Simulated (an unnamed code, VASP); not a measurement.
TiC: VASP beside the unnamed code

```xyz
2
Lattice="0.0000 2.1306 2.1306 2.1306 0.0000 2.1306 2.1306 2.1306 0.0000" Properties=species:S:1:pos:R:3 pbc="T T T"
Ti    0.0000    0.0000    0.0000
C     2.1306    2.1306    2.1306
```

Alike in both runs: functional LDA; k mesh 16 × 16 × 16; occupations fermi-dirac, width 0.15 eV; no spin polarisation.

The unnamed code relaxed the structure, and its values are those at the end. VASP's run is a single point on that final structure, the one shown.

|  | VASP | unnamed code |
| --- | --- | --- |
| version | VASP 6.6.1 | unnamed code |
| potentials or method | VASP PAW LDA potentials, release 64 (Ti_sv, C), cutoff 520 eV | scalar-relativistic, plane waves, PAW |
| valence electrons in the cell | 16 | 16 |

```tsv
	VASP	unnamed code	unnamed code less VASP
gap on the k mesh at the Fermi level (eV)	none	none	-
pressure (GPa)	0.7	0.0	-0.71
```

LDA's correlation is that of Perdew and Zunger in VASP and of Perdew and Wang (1992) in the unnamed code. A gap of «none» marks a metal or a gap that the smearing closes.

Run times:

- unnamed code: 8.7 s of wall time on 4 threads of an AMD EPYC 7571, started by `dft run input.yaml --threads 4 --pin off --max-ram 10240MiB --backend cpu --events-out ev --progress --plain --runs-dir out`.

Each time is that of a single run on a host shared with other jobs, which can slow it. The unnamed code's time covers its whole relaxation, of 4 steps. The unnamed code was a development build.
